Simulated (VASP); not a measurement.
# AlGa3N2 (P6/mmm) in VASP: relaxation of cell and atoms with PBE

Aim: the relaxation of cell and atoms of AlGa3N2 with PBE.

Program: VASP 6.6.1. These are calculated values, not measurements. Logs are shortened: lines on timing, memory, paths and dates and some standing lists are left out, and cuts for length are marked.

### 1 The cell of the first run

Symmetry: P6/mmm, No. 191, hexagonal system. The conventional cell has a = 5.697 Å, b = 5.697 Å, c = 2.882 Å, α = 90.00°, β = 90.00°, γ = 120.00°. Al (site symmetry 6/mmm) has 2 Al at 2.88 Å and 12 Ga at 3.19 Å and 6 N at 3.29 Å within 3.8 Å. Ga (site symmetry mmm) has 4 N at 2.19 Å and 6 Ga at 2.85 to 2.88 Å within 2.9 Å. Within 2.9 Å of N (site symmetry -6m2) lie 6 Ga at 2.19 Å and 2 N at 2.88 Å.

The cell was generated, and may not be a known phase.

### 2 Relaxation of cell and atoms, PBE

The input, INCAR:

```
SYSTEM = AlGa3N2
  PREC = Accurate
  ENCUT = 600
  EDIFF = 1E-6
  ISMEAR = 0
  SIGMA = 0.1
  LREAL = .False.
  LASPH = .True.
  NELM = 60
  ALGO = Normal
  ISIF = 3
  LWAVE = .False.
  LCHARG = .False.
  GGA = PE
  IBRION = 2
  NSW = 100
  EDIFFG = -0.01
```

The input, KPOINTS:

```
Automatic mesh
0
Gamma
  12 12 14
  0 0 0
```

The input, POSCAR:

```
AlGa3N2
1.0
    5.6969965088      0.0000000000      0.0000000000
   -2.8484982544      4.9337437019      0.0000000000
    0.0000000000      0.0000000000      2.8821962460
Al Ga N
1 3 2
Direct
    0.0000000000      0.0000000000      0.0000000000
    0.5000000000      0.5000000000      0.5000000000
    0.5000000000      0.0000000000      0.5000000000
    0.0000000000      0.5000000000      0.5000000000
    0.6666666667      0.3333333333      0.0000000000
    0.3333333333      0.6666666667      0.0000000000
```

Potentials or basis: VASP PAW PBE potentials, release 64 (Al, Ga_d, N).

On the command line:

```
cat potpaw_PBE.64/Al/POTCAR potpaw_PBE.64/Ga_d/POTCAR potpaw_PBE.64/N/POTCAR > POTCAR
mpirun -np 1 vasp_std > vasp.out
```

OUTCAR:

```text
SYSTEM = AlGa3N2
   PREC = Accurate
   ENCUT = 600
   EDIFF = 1E-6
   ISMEAR = 0
   LREAL = .False.
   LASPH = .True.
   NELM = 60
   ISIF = 3
   GGA = PE
   IBRION = 2
   NSW = 100
   EDIFFG = -0.01

 ion  position               nearest neighbor table
   1  0.000  0.000  0.000-
   2  0.500  0.500  0.500-   5 2.19   6 2.19   5 2.19   6 2.19   4 2.85   4 2.85   3 2.85   3 2.85

   3  0.500  0.000  0.500-   5 2.19   6 2.19   5 2.19   6 2.19   2 2.85   4 2.85   2 2.85   4 2.85

   4  0.000  0.500  0.500-   5 2.19   6 2.19   5 2.19   6 2.19   2 2.85   2 2.85   3 2.85   3 2.85

   5  0.667  0.333  0.000-   4 2.19   4 2.19   3 2.19   3 2.19   2 2.19   2 2.19
   6  0.333  0.667  0.000-   4 2.19   4 2.19   3 2.19   3 2.19   2 2.19   2 2.19

  LATTYP: Found a hexagonal cell.
 ALAT       =     5.6969965088
 C/A-ratio  =     0.5059150452

  Lattice vectors:

 A1 = (   5.6969965088,   0.0000000000,   0.0000000000)
 A2 = (  -2.8484982544,   4.9337437019,   0.0000000000)
 A3 = (   0.0000000000,   0.0000000000,   2.8821962460)

Analysis of symmetry for initial positions (statically):
=====================================================================
 Subroutine PRICEL returns:
 Original cell was already a primitive cell.

 Routine SETGRP: Setting up the symmetry group for a
 hexagonal supercell.

 Subroutine GETGRP returns: Found 24 space group operations
 (whereof 24 operations were pure point group operations)
 out of a pool of 24 trial point group operations.

The static configuration has the point symmetry D_6h.

Analysis of symmetry for dynamics (positions and initial velocities):
=====================================================================
 Subroutine PRICEL returns:
 Original cell was already a primitive cell.

 Routine SETGRP: Setting up the symmetry group for a
 hexagonal supercell.

 Subroutine GETGRP returns: Found 24 space group operations
 (whereof 24 operations were pure point group operations)
 out of a pool of 24 trial point group operations.

The dynamic configuration has the point symmetry D_6h.

[... 164 lines left out ...]
  Total        0.4206234      0.4206234     -0.3476218      0.0000000      0.0000000      0.0000000
  in kB        8.3187473      8.3187473     -6.8749801      0.0000000      0.0000000      0.0000000
  external PRESSURE =       3.2541715 kB  Pullay stress =       0.0000000 kB

 VOLUME and BASIS-vectors are now :
 -----------------------------------------------------------------------------
  energy-cutoff  :      600.00
  volume of cell :       81.01
      direct lattice vectors                 reciprocal lattice vectors
     5.696996509  0.000000000  0.000000000     0.175531089  0.101342921  0.000000000
    -2.848498254  4.933743702  0.000000000     0.000000000  0.202685843  0.000000000
     0.000000000  0.000000000  2.882196246     0.000000000  0.000000000  0.346957637

 POSITION                                       TOTAL-FORCE (eV/Angst)
 -----------------------------------------------------------------------------------
      0.00000      0.00000      0.00000        -0.000000      0.000000     -0.000000
      1.42425      2.46687      1.44110        -0.000000      0.000000     -0.000000
      2.84850      0.00000      1.44110        -0.000000      0.000000     -0.000000
     -1.42425      2.46687      1.44110        -0.000000      0.000000     -0.000000
      2.84850      1.64458      0.00000         0.000000      0.000000     -0.000000
     -0.00000      3.28916      0.00000        -0.000000     -0.000000      0.000000
 -----------------------------------------------------------------------------------
    total drift:                               -0.000000      0.000000     -0.000000

  FREE ENERGIE OF THE ION-ELECTRON SYSTEM (eV)
  ---------------------------------------------------
  free  energy   TOTEN  =       -25.8561189292 eV

  energy  without entropy=      -25.8452935479  energy(sigma->0) =      -25.85070624

--------------------------------------- Ionic step        2  -------------------------------------------

 number of electron      52.0000014 magnetization

 Free energy of the ion-electron system (eV)
  ---------------------------------------------------
  ext. energy  EPLUGINS =         0.00000000
  ---------------------------------------------------
  free energy    TOTEN  =       -25.85819693 eV

  energy without entropy =      -25.84732720  energy(sigma->0) =      -25.85276206

 E-fermi :   6.8328     XC(G=0): -11.3905

 val. band max:        6.8313479481   @ k =   0.1667   0.1667   0.2857
 cond. band min:       6.8492644437   @ k =   0.3333   0.3333   0.1429
 fundamental gap:      0.0179164955
 Fermi energy:         6.8328286229

 k-point     1 :       0.0000    0.0000    0.0000
  band No.  band energies     occupation
      1     -10.3617      2.00000
      2      -8.4826      2.00000
      3      -8.4599      2.00000
      4      -8.4342      2.00000
      5      -8.4342      2.00000
      6      -8.3941      2.00000
[... 805 lines left out ...]
     30      10.4783      0.00000
     31      12.4654      0.00000

 [... further k-points ...]
[... 5 lines left out ...]
  --------------------------------------------------------------------------------------
  -------------------------------------------------------------------------------------
  Total        0.0586317      0.0586317     -0.0336284      0.0000000      0.0000000      0.0000000
  in kB        1.1549937      1.1549937     -0.6624501      0.0000000      0.0000000      0.0000000
  external PRESSURE =       0.5491791 kB  Pullay stress =       0.0000000 kB

 VOLUME and BASIS-vectors are now :
 -----------------------------------------------------------------------------
  energy-cutoff  :      600.00
  volume of cell :       81.33
      direct lattice vectors                 reciprocal lattice vectors
     5.716263741  0.000000000  0.000000000     0.174939444  0.101001335 -0.000000000
    -2.858131871  4.950429614  0.000000000     0.000000000  0.202002670 -0.000000000
     0.000000000  0.000000000  2.874140413     0.000000000 -0.000000000  0.347930113

 POSITION                                       TOTAL-FORCE (eV/Angst)
 -----------------------------------------------------------------------------------
      5.71626      0.00000      2.87414        -0.000000      0.000000     -0.000000
      1.42907      2.47521      1.43707        -0.000000     -0.000000     -0.000000
      2.85813      0.00000      1.43707        -0.000000     -0.000000     -0.000000
      4.28720      2.47521      1.43707        -0.000000     -0.000000     -0.000000
      2.85813      1.65014      2.87414         0.000000      0.000000      0.000000
     -0.00000      3.30029      0.00000        -0.000000     -0.000000     -0.000000
 -----------------------------------------------------------------------------------
    total drift:                                0.000000     -0.000000     -0.000000

  FREE ENERGIE OF THE ION-ELECTRON SYSTEM (eV)
  ---------------------------------------------------
  free  energy   TOTEN  =       -25.8581969322 eV

  energy  without entropy=      -25.8473271977  energy(sigma->0) =      -25.85276206

 reached required accuracy - stopping structural energy minimisation
```

CONTCAR:

```text
AlGa3N2
   1.00000000000000
     5.7162637410379125    0.0000000000000000    0.0000000000000000
    -2.8581318705189562    4.9504296144787272    0.0000000000000000
     0.0000000000000000    0.0000000000000000    2.8741404133221002
  Al              Ga              N
     1     3     2
Direct
     1.0000000000000000    0.0000000000000000    1.0000000000000000
     0.5000000000000000    0.5000000000000000    0.5000000000000000
     0.5000000000000000    0.0000000000000000    0.5000000000000000
     1.0000000000000000    0.5000000000000000    0.5000000000000000
     0.6666666667000030    0.3333333332999970    1.0000000000000000
     0.3333333332999970    0.6666666667000030    0.0000000000000000

  0.00000000E+00  0.00000000E+00  0.00000000E+00
  0.00000000E+00  0.00000000E+00  0.00000000E+00
  0.00000000E+00  0.00000000E+00  0.00000000E+00
  0.00000000E+00  0.00000000E+00  0.00000000E+00
  0.00000000E+00  0.00000000E+00  0.00000000E+00
  0.00000000E+00  0.00000000E+00  0.00000000E+00
```

Wall time 21 min (1 thread of Intel Xeon 8259CL, shared host); peak memory 0.53 GiB.

What came out:

```yaml
Free_energy: -25.8582 eV
Relaxed_volume: 13.56 Å³/atom
Relaxed_cell: a = 5.716 Å, b = 5.716 Å, c = 2.874 Å, α = 90.00°, β = 90.00°, γ = 120.00°
Space_group_after_relaxing_to_0.1_Å: P6/mmm (No. 191)
Energy_gained_by_relaxing: 0.3 meV/atom
Ionic_steps: 2
Pressure_after_relaxing: 0.1 GPa
Band_gap_on_the_k_mesh: zero (bands 26 and 27 overlap by 1.98 eV)
```

The path:
```tsv
step	energy change (eV)	largest force (eV/Å)	pressure (GPa)	volume (Å³)
1	0.0000	0.0000	0.33	81.01
2	-0.0021	0.0000	0.05	81.33
```

Final structure:
```
Al Ga N
1.0
     5.71626    0.00000    0.00000
    -2.85813    4.95043    0.00000
     0.00000    0.00000    2.87414
Al Ga N
1 3 2
Direct
  0.00000 0.00000 0.00000
  0.50000 0.50000 0.50000
  0.50000 0.00000 0.50000
  0.00000 0.50000 0.50000
  0.66667 0.33333 0.00000
  0.33333 0.66667 0.00000
```
